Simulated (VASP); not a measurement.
# GaSi16 (a cell with a defect) in VASP: notebook

The runs below take GaSi16 (a cell with a defect) through single point, with LDA.

Everything below comes from runs of VASP 6.6.1. Logs are shortened: lines on timing, memory, paths and dates and some standing lists are left out, and cuts for length are marked.

### Step 1. The cell of the first run

The cell holds a defect, 17 atoms: a = 7.679 Å, b = 7.679 Å, c = 7.679 Å, α = 60.00°, β = 60.00°, γ = 60.00°.

### Step 2. Single point, LDA, collinear spin, zero start

The input, INCAR:

```
PREC = Accurate
ENCUT = 520
EDIFF = 1E-7
ISMEAR = -1
SIGMA = 0.05
LREAL = Auto
LASPH = T
NELM = 150
ALGO = Normal
ISIF = 2
LWAVE = F
LCHARG = T
ISPIN = 2
MAGMOM = 0 0 0 0 0 0 0 0 0 0 0 0 0 0 0 0 0
LORBIT = 11
LELF = T
LVHAR = T
NBANDS = 56
```

The input, KPOINTS:

```
Automatic mesh
0
Gamma
  2 2 2
```

The input, POSCAR:

```
GaSi16
1.0
    0.0000000000      5.4300000000      5.4300000000
    5.4300000000      0.0000000000      5.4300000000
    5.4300000000      5.4300000000      0.0000000000
Si Ga
16 1
Direct
    0.0118742173      0.0117874770     -0.0349941068
    0.1197203499      0.1196667587      0.1198249540
    0.0006090239      0.0005318600      0.4923224678
    0.1357197053      0.1356460405      0.5933841621
   -0.0285457643      0.5102465009      0.0082253223
    0.1196025783      0.6412677716      0.1198847145
    0.0006081952      0.5069196133      0.4923614180
    0.1148377532      0.6274419890      0.6306830571
    0.5103259669     -0.0286830571      0.0082294659
    0.6413588398      0.1195244015      0.1198960405
    0.5069908840      0.0005308471      0.4923674954
    0.6275217311      0.1147506446      0.6306843462
    0.5105829650      0.5105566298      0.0082511050
    0.6101762431      0.6100467772      0.1704051565
    0.4869991713      0.4869124309      0.5396500000
    0.6275479742      0.6274741252      0.6306995396
    0.3504325046      0.3502577348      0.9499295580
```

Potentials or basis: VASP PAW LDA potentials, release 64 (Si, Ga_d).

Run with:

```sh
cat potpaw_LDA.64/Si/POTCAR potpaw_LDA.64/Ga_d/POTCAR > POTCAR
mpirun -np 1 vasp_std > vasp.out
```

OUTCAR:

```text
PREC = Accurate
   ENCUT = 520
   EDIFF = 1E-7
   ISMEAR = -1
   LREAL = Auto
   LASPH = T
   NELM = 150
   ISIF = 2
   ISPIN = 2
   LORBIT = 11

 ion  position               nearest neighbor table
   1  0.012  0.012  0.965-   4 2.33  10 2.33   6 2.33   2 2.33
   2  0.120  0.120  0.120-   1 2.33   3 2.34   5 2.45   9 2.45  17 2.55
   3  0.001  0.001  0.492-   4 2.33   2 2.34  12 2.34   8 2.34
   4  0.136  0.136  0.593-   1 2.33  11 2.33   7 2.33   3 2.33
   5  0.971  0.510  0.008-  14 2.28   8 2.37  17 2.42   2 2.45   6 2.45
   6  0.120  0.641  0.120-   1 2.33   7 2.34   5 2.45  13 2.46  17 2.55
   7  0.001  0.507  0.492-   4 2.33   6 2.34  16 2.34   8 2.34
   8  0.115  0.627  0.631-   7 2.34   3 2.34  15 2.34   5 2.37  17 3.03
   9  0.510  0.971  0.008-  14 2.28  12 2.37  17 2.42   2 2.45  10 2.46
  10  0.641  0.120  0.120-   1 2.33  11 2.34   9 2.46  13 2.46  17 2.55
  11  0.507  0.001  0.492-   4 2.33  10 2.34  16 2.34  12 2.34
  12  0.628  0.115  0.631-  11 2.34   3 2.34  15 2.34   9 2.37  17 3.03
  13  0.511  0.511  0.008-  14 2.28  16 2.37  17 2.42   6 2.46  10 2.46
  14  0.610  0.610  0.170-  13 2.28   9 2.28   5 2.28  15 2.32
  15  0.487  0.487  0.540-  14 2.32  16 2.34   8 2.34  12 2.34  17 2.57
  16  0.628  0.627  0.631-  11 2.34   7 2.34  15 2.34  13 2.37  17 3.03
  17  0.350  0.350  0.950-  13 2.42   9 2.42   5 2.42  10 2.55   6 2.55   2 2.55  15 2.57  16 3.03
                            12 3.03   8 3.03

  LATTYP: Found a face centered cubic cell.
 ALAT       =    10.8600000000

  Lattice vectors:

 A1 = (   0.0000000000,   5.4300000000,   5.4300000000)
 A2 = (   5.4300000000,   0.0000000000,   5.4300000000)
 A3 = (   5.4300000000,   5.4300000000,   0.0000000000)

Analysis of symmetry for initial positions (statically):
=====================================================================
 Subroutine PRICEL returns:
 Original cell was already a primitive cell.

 Routine SETGRP: Setting up the symmetry group for a
 face centered cubic supercell.

 Subroutine GETGRP returns: Found  1 space group operations
 (whereof  1 operations were pure point group operations)
 out of a pool of 48 trial point group operations.

The static configuration has the point symmetry C_1 .

Analysis of symmetry for dynamics (positions and initial velocities):
=====================================================================
 Subroutine PRICEL returns:
 Original cell was already a primitive cell.

 Routine SETGRP: Setting up the symmetry group for a
 face centered cubic supercell.

 Subroutine GETGRP returns: Found  1 space group operations
 (whereof  1 operations were pure point group operations)
 out of a pool of 48 trial point group operations.

The dynamic configuration has the point symmetry C_1 .

Analysis of structural, dynamic, and magnetic symmetry:
=====================================================================
 Subroutine PRICEL returns:
 Original cell was already a primitive cell.

 Routine SETGRP: Setting up the symmetry group for a
 face centered cubic supercell.

 Subroutine GETGRP returns: Found  1 space group operations
 (whereof  1 operations were pure point group operations)
 out of a pool of 48 trial point group operations.

The overall configuration has the point symmetry C_1 .

 Subroutine INISYM returns: Found  1 space group operations
 (whereof  1 operations are pure point group operations),
 and found     1 'primitive' translations

----------------------------------------------------------------------------------------

                                     Primitive cell

  volume of cell :     320.2060

  direct lattice vectors                    reciprocal lattice vectors
     0.000000000  5.430000000  5.430000000    -0.092081031  0.092081031  0.092081031
     5.430000000  0.000000000  5.430000000     0.092081031 -0.092081031  0.092081031
     5.430000000  5.430000000  0.000000000     0.092081031  0.092081031 -0.092081031

  length of vectors
     7.679179644  7.679179644  7.679179644     0.159489025  0.159489025  0.159489025

  position of ions in fractional coordinates (direct lattice)
     0.011874217  0.011787477  0.965005893
     0.119720350  0.119666759  0.119824954
     0.000609024  0.000531860  0.492322468
     0.135719705  0.135646040  0.593384162
     0.971454236  0.510246501  0.008225322
     0.119602578  0.641267772  0.119884715
[... 9 lines left out ...]
     0.627547974  0.627474125  0.630699540
     0.350432505  0.350257735  0.949929558

  ion indices of the primitive-cell ions
   primitive index   ion index
                 1           1
                 2           2
                 3           3
                 4           4
                 5           5
                 6           6
[... 9 lines left out ...]
                16          16
                17          17

----------------------------------------------------------------------------------------

 KPOINTS: Automatic mesh

Automatic generation of k-mesh.
 Grid dimensions read from file:
 generate k-points for:    2    2    2

 Generating k-lattice:

  Cartesian coordinates                     Fractional coordinates (reciprocal lattice)
    -0.046040516  0.046040516  0.046040516     0.500000000  0.000000000  0.000000000
     0.046040516 -0.046040516  0.046040516     0.000000000  0.500000000  0.000000000
     0.046040516  0.046040516 -0.046040516     0.000000000  0.000000000  0.500000000

  Length of vectors
     0.079744512  0.079744512  0.079744512

  Shift w.r.t. Gamma in fractional coordinates (k-lattice)
     0.000000000  0.000000000  0.000000000

 Subroutine IBZKPT returns following result:
 ===========================================

 Found      8 irreducible k-points:

 Following reciprocal coordinates:
            Coordinates               Weight
  0.000000  0.000000  0.000000      1.000000
  0.500000  0.000000  0.000000      1.000000
  0.000000  0.500000  0.000000      1.000000
  0.000000  0.000000  0.500000      1.000000
  0.500000  0.500000  0.500000      1.000000
  0.500000  0.500000  0.000000      1.000000
  0.000000  0.500000  0.500000      1.000000
  0.500000  0.000000  0.500000      1.000000
   k-points           NKPTS =      8   k-points in BZ     NKDIM =      8   number of bands    NBANDS=     56
[... 10 lines left out ...]
   ICHARG =      2    charge: 1-file 2-atom 10-const
   ISPIN  =      2    spin polarized calculation?
   LNONCOLLINEAR =      F non collinear calculations
   LSORBIT =      F    spin-orbit coupling
   LASPH  =      T    aspherical Exc in radial PAW
   ENCUT  =  520.0 eV  38.22 Ry    6.18 a.u.  14.28 14.28 14.28*2*pi/ulx,y,z
   NELM   =    150;   NELMIN=  2; NELMDL= -5     # of ELM steps
   EDIFF  = 0.1E-06   stopping-criterion for ELM
   LREAL  =      T    real-space projection
   EDIFFG = 0.1E-05   stopping-criterion for IOM
   NSW    =      0    number of steps for IOM
   IBRION =     -1    ionic relax: 0-MD 1-quasi-New 2-CG
   NFREE  =      0    steps in history (QN), initial steepest desc. (CG)
   ISIF   =      2    stress and relaxation
   ISYM   =      2    0-nonsym 1-usesym 2-fastsym
   POTIM  = 0.5000    time-step for ionic-motion
   TEBEG  =    0.0;   TEEND  =   0.0 temperature during run
   PSTRESS=    0.0 pullay stress
   NELECT =      77.0000    total number of electrons
   NUPDOWN=      -1.0000    fix difference up-down
   EMIN   =  10.00;   EMAX   =-10.00  energy-range for DOS
   EFERMI =   0.00;   METHOD = LEGACY
   ISMEAR =    -1;   SIGMA  =   0.05  broadening in eV -4-tet -1-fermi 0-gaus
   EFERMI_NEDOS =   21; number of points for ismear=-14 and -15
   IALGO  =     38    algorithm
   IMIX   =      4    mixing-type and parameters
     AMIX     =   0.40;   BMIX     =  1.00
     AMIX_MAG =   1.60;   BMIX_MAG =  1.00
  volume/ion in A,a.u.               =      18.84       127.11
  Fermi-wavevector in a.u.,A,eV,Ry     =   1.018033  1.923804 14.100962  1.036391
  Thomas-Fermi vector in A             =   2.151468
   LORBIT       =     11    0 simple, 1 ext, 2 COOP (PROOUT), +10 PAW based schemes
   GGA     = CA    functional components
   LHFCALC =     F    Hartree Fock is set to
   AEXX    =    0.0000 exact exchange contribution
   IVDW    =     0    specifies the selected vdW correction
   LEPSILON=     F    determine dielectric tensor
   LRPA    =     F    only Hartree local field effects (RPA)
 spin polarized calculation
  energy-cutoff  :      520.00
  volume of cell :      320.21
 maximum number of plane-waves:      8646
 NGX is ok and might be reduce to    60

 number of electron      76.9999989 magnetization       0.0000047

 number of electron      76.9999989 magnetization      -0.0000031

 Free energy of the ion-electron system (eV)
  ---------------------------------------------------
  ext. energy  EPLUGINS =         0.00000000
  ---------------------------------------------------
  free energy    TOTEN  =       -95.28353714 eV

  energy without entropy =      -95.24655787  energy(sigma->0) =      -95.26504750

 E-fermi :   6.7544     XC(G=0):  -9.9246

 val. band max:        6.6215055125   @ k =   0.0000   0.0000   0.0000
 cond. band min:       6.7721927580   @ k =   0.0000   0.0000   0.0000
 fundamental gap:      0.1506872455
 Fermi energy:         6.7543567389

 spin component 1

 k-point     1 :       0.0000    0.0000    0.0000
  band No.  band energies     occupation
      1      -8.9121      1.00000
      2      -8.9119      1.00000
      3      -8.8727      1.00000
      4      -8.8350      1.00000
      5      -8.8349      1.00000
      6      -6.1852      1.00000
[... 42 lines left out ...]
     49       8.0709      0.00000
     50       8.4026      0.00000
[... 369 lines left out ...]
     49      10.2391      0.00000
     50      10.2525      0.00000
 Fermi energy:         6.7543567389

 spin component 2

 k-point     1 :       0.0000    0.0000    0.0000
  band No.  band energies     occupation
      1      -8.9121      1.00000
      2      -8.9119      1.00000
      3      -8.8727      1.00000
      4      -8.8350      1.00000
      5      -8.8349      1.00000
      6      -6.1852      1.00000
[... 42 lines left out ...]
     49       8.0709      0.00000
     50       8.4026      0.00000
[... 369 lines left out ...]
     49      10.2391      0.00000
     50      10.2525      0.00000
 [bands above 50 left out]

------------------------ aborting loop because EDIFF is reached ----------------------------------------

  FORCE on cell =-STRESS in cart. coord.  units (eV):
  Direction    XX          YY          ZZ          XY          YZ          ZX
  --------------------------------------------------------------------------------------
  -------------------------------------------------------------------------------------
  Total        4.2824764      4.2831581      4.2827018     -0.7991416      0.8039820      0.8047185
  in kB       21.4277256     21.4311367     21.4288535     -3.9985713      4.0227904      4.0264759
  external PRESSURE =      21.4292386 kB  Pullay stress =       0.0000000 kB

 VOLUME and BASIS-vectors are now :
 -----------------------------------------------------------------------------
  energy-cutoff  :      520.00
  volume of cell :      320.21
      direct lattice vectors                 reciprocal lattice vectors
     0.000000000  5.430000000  5.430000000    -0.092081031  0.092081031  0.092081031
     5.430000000  0.000000000  5.430000000     0.092081031 -0.092081031  0.092081031
     5.430000000  5.430000000  0.000000000     0.092081031  0.092081031 -0.092081031

 POSITION                                       TOTAL-FORCE (eV/Angst)
 -----------------------------------------------------------------------------------
      5.30399      5.30446      0.12848         0.060418      0.060557     -0.060105
      1.30044      1.30073      1.29987         0.050501      0.051408      0.036341
      2.67620      2.67662      0.00619         0.027750      0.027529     -0.034569
      3.95863      3.95903      1.47352         0.064583      0.064483     -0.064876
      2.81530      5.31966      8.04563         0.045912      0.028496     -0.039965
      4.13306      1.30042      4.13153        -0.041561      0.054104     -0.049099
[... 9 lines left out ...]
      6.83188      6.83228      6.81477        -0.004266     -0.004531      0.035500
      7.06002      7.06097      3.80475        -0.306286     -0.306727      0.303559
 -----------------------------------------------------------------------------------
    total drift:                               -0.000352     -0.001517     -0.000677

  FREE ENERGIE OF THE ION-ELECTRON SYSTEM (eV)
  ---------------------------------------------------
  free  energy   TOTEN  =       -95.2835371414 eV

  energy  without entropy=      -95.2465578683  energy(sigma->0) =      -95.26504750

 total charge

# of ion       s       p       d       tot
------------------------------------------
    1        0.756   0.956   0.000   1.711
    2        0.758   0.926   0.000   1.684
    3        0.750   0.962   0.000   1.711
    4        0.746   0.969   0.000   1.715
    5        0.769   0.929   0.000   1.698
    6        0.758   0.925   0.000   1.683
[... 9 lines left out ...]
   16        0.754   0.945   0.000   1.699
   17        1.078   0.783  10.051  11.912
--------------------------------------------------
tot         13.190  15.934  10.051  39.176

 magnetization (x)

# of ion       s       p       d       tot
------------------------------------------
    1       -0.000  -0.000   0.000  -0.000
    2        0.000   0.000   0.000   0.000
    3        0.000  -0.000   0.000  -0.000
    4        0.000  -0.000   0.000  -0.000
    5        0.000   0.000   0.000   0.000
    6        0.000  -0.000   0.000  -0.000
[... 9 lines left out ...]
   16        0.000   0.000   0.000   0.000
   17        0.000   0.000  -0.000   0.000
--------------------------------------------------
tot          0.000   0.000  -0.000   0.000
```

Run time: 7.2 min. Hardware: 1 thread of AMD EPYC 9R14 (Zen 4), shared host; peak memory 0.46 GiB.

What came out:

| Quantity | Value |
| --- | --- |
| Free energy | -95.2835 eV |
| Pressure | 2.1 GPa |
| Largest force | 0.529 eV/Å |
| Net moment | 0.00 μB per cell |
| Valence electrons inside the program's atomic spheres | Si 1.71, 1.68, 1.72, 1.70, 1.75 (each value once); Ga 11.91 |

Forces in eV/Å, atoms in the order of the input:
```
Si   0.060  0.061 -0.060
Si   0.051  0.051  0.036
Si   0.028  0.028 -0.035
Si   0.065  0.064 -0.065
Si   0.046  0.028 -0.040
Si  -0.042  0.054 -0.049
Si   0.035  0.028 -0.028
Si  -0.005 -0.036  0.005
Si   0.029  0.046 -0.039
Si   0.054 -0.043 -0.049
Si   0.028  0.035 -0.028
Si  -0.036 -0.005  0.005
Si   0.040  0.042 -0.036
Si  -0.003 -0.003  0.004
Si  -0.039 -0.039  0.040
Si  -0.004 -0.005  0.035
Ga  -0.306 -0.307  0.304
```

Caveat: the k points lie up to 0.50 Å⁻¹ apart; no moment was typed at the start, so none could form.

### Step 3. Single point, LDA, collinear spin, zero start

The input, INCAR:

```
ALGO     = Normal         # electronic algorithm
EDIFF    = 1E-7           # SCF threshold, eV
ENCUT    = 520            # plane-wave cutoff, eV
ISIF     = 2              # what is computed and relaxed
ISMEAR   = -1             # smearing method
ISPIN    = 2              # spin polarisation
LASPH    = True           # aspherical terms in the spheres
LCHARG   = False          # write CHGCAR
LORBIT   = 11             # projections on sites
LREAL    = Auto         
LWAVE    = False          # write WAVECAR
MAGMOM   = 0 0 0 0 0 0 0 0 0 0 0 0 0 0 0 0 0 # initial moments
NBANDS   = 56             # bands
NELM     = 150            # most SCF steps
PREC     = Accurate       # precision mode
SIGMA    = 0.05           # smearing width, eV
```

The input, KPOINTS:

```
k-points
0
Gamma
  2 2 2
```

The input, POSCAR:

```
GaSi16
1.0
    0.0000000000      5.4300000000      5.4300000000
    5.4300000000      0.0000000000      5.4300000000
    5.4300000000      5.4300000000      0.0000000000
Si Ga
16 1
Direct
    0.0150789134      0.0150139042     -0.0450406077
    0.1146813996      0.1146788214      0.1169651934
   -0.0023709024     -0.0024025783      0.4945403315
    0.1381123389      0.1380758748      0.5857801105
   -0.0161318600      0.5054134438      0.0053397790
    0.1146810313      0.6537465930      0.1169523020
   -0.0023666667      0.5102841621      0.4945373849
    0.1181667587      0.6245170350      0.6328483425
    0.5054447514     -0.0161732965      0.0053322284
    0.6538166667      0.1146477901      0.1169457643
    0.5103223757     -0.0023999079      0.4945339779
    0.6245500000      0.1181356354      0.6328444751
    0.5054610497      0.5054470534      0.0053326888
    0.6133208103      0.6132817680      0.1601861878
    0.4894400552      0.4894080110      0.5318074586
    0.6245551565      0.6245242173      0.6328509208
    0.2749173112      0.2748232044      1.1755279926
```

Potentials or basis: VASP PAW LDA potentials, release 64 (Si, Ga_d).

Run with:

```sh
cat potpaw_LDA.64/Si/POTCAR potpaw_LDA.64/Ga_d/POTCAR > POTCAR
mpirun -np 1 vasp_std > vasp.out
```

It took 6.1 min on 1 thread of AMD EPYC 9R14 (Zen 4), shared host; peak memory 0.47 GiB.

Results (log left out):

```yaml
Free_energy: -95.2845 eV
Pressure: 2.1 GPa
Largest_force: 0.528 eV/Å
Net_moment: 0.00 μB per cell
Valence_electrons_inside_the_program's_atomic_spheres: Si 1.75, 1.70, 1.71, 1.68, 1.72 (each value once); Ga 11.91
```

Forces on the atoms (eV/Å):
```
Si   0.003  0.003 -0.003
Si  -0.042 -0.041  0.031
Si   0.005  0.005 -0.036
Si   0.037  0.037 -0.037
Si  -0.050  0.038  0.051
Si  -0.031 -0.041  0.041
Si   0.036  0.005 -0.005
Si  -0.028 -0.034  0.028
Si   0.039 -0.050  0.051
Si  -0.041 -0.031  0.041
Si   0.005  0.035 -0.005
Si  -0.034 -0.028  0.028
Si  -0.050 -0.050 -0.039
Si  -0.061 -0.061  0.061
Si  -0.066 -0.065  0.066
Si  -0.028 -0.028  0.034
Ga   0.305  0.304 -0.305
```

Stress tensor (GPa, compression positive):
```
 2.14 -0.40  0.40
-0.40  2.14  0.40
 0.40  0.40  2.14
```

Levels at points of the mesh, in eV from the Fermi level:
Spin up:
```
           k point  band 34  band 35  band 36  band 37  band 38  band 39  band 40  band 41  band 42  band 43
(0.00, 0.00, 0.00)    -1.73    -1.59    -0.74    -0.60    -0.60    -0.44    -0.13    -0.13     0.02     0.02
(0.50, 0.00, 0.00)    -1.56    -1.42    -1.40    -1.40    -0.85     0.19     0.35     0.75     0.76     0.83
(0.00, 0.50, 0.00)    -1.56    -1.42    -1.40    -1.40    -0.85     0.19     0.35     0.75     0.76     0.83
(0.00, 0.00, 0.50)    -1.37    -1.37    -1.33    -1.33    -1.16     0.08     0.46     0.46     1.01     1.01
(0.50, 0.50, 0.50)    -1.56    -1.42    -1.40    -1.40    -0.85     0.19     0.35     0.75     0.76     0.83
(0.50, 0.50, 0.00)    -2.06    -2.04    -1.91    -1.82    -0.57     0.19     0.94     1.25     1.37     1.51
(0.00, 0.50, 0.50)    -2.06    -2.04    -1.91    -1.82    -0.57     0.19     0.94     1.25     1.37     1.51
(0.50, 0.00, 0.50)    -2.06    -2.04    -1.91    -1.82    -0.56     0.19     0.94     1.25     1.37     1.51
```
Spin down:
| k point | band 35 | band 36 | band 37 | band 38 | band 39 | band 40 | band 41 | band 42 |
| --- | --- | --- | --- | --- | --- | --- | --- | --- |
| (0.00, 0.00, 0.00) | -1.59 | -0.74 | -0.60 | -0.60 | -0.44 | -0.13 | -0.13 | 0.02 |
| (0.50, 0.00, 0.00) | -1.42 | -1.40 | -1.40 | -0.85 | 0.19 | 0.35 | 0.75 | 0.76 |
| (0.00, 0.50, 0.00) | -1.42 | -1.40 | -1.40 | -0.85 | 0.19 | 0.35 | 0.75 | 0.76 |
| (0.00, 0.00, 0.50) | -1.37 | -1.33 | -1.33 | -1.16 | 0.08 | 0.46 | 0.46 | 1.01 |
| (0.50, 0.50, 0.50) | -1.42 | -1.40 | -1.40 | -0.85 | 0.19 | 0.35 | 0.75 | 0.76 |
| (0.50, 0.50, 0.00) | -2.04 | -1.91 | -1.82 | -0.57 | 0.19 | 0.94 | 1.25 | 1.37 |
| (0.00, 0.50, 0.50) | -2.04 | -1.91 | -1.82 | -0.57 | 0.19 | 0.94 | 1.25 | 1.37 |
| (0.50, 0.00, 0.50) | -2.04 | -1.91 | -1.82 | -0.56 | 0.19 | 0.94 | 1.25 | 1.37 |

Caveat: the k points lie up to 0.50 Å⁻¹ apart; no moment was typed at the start, so none could form.
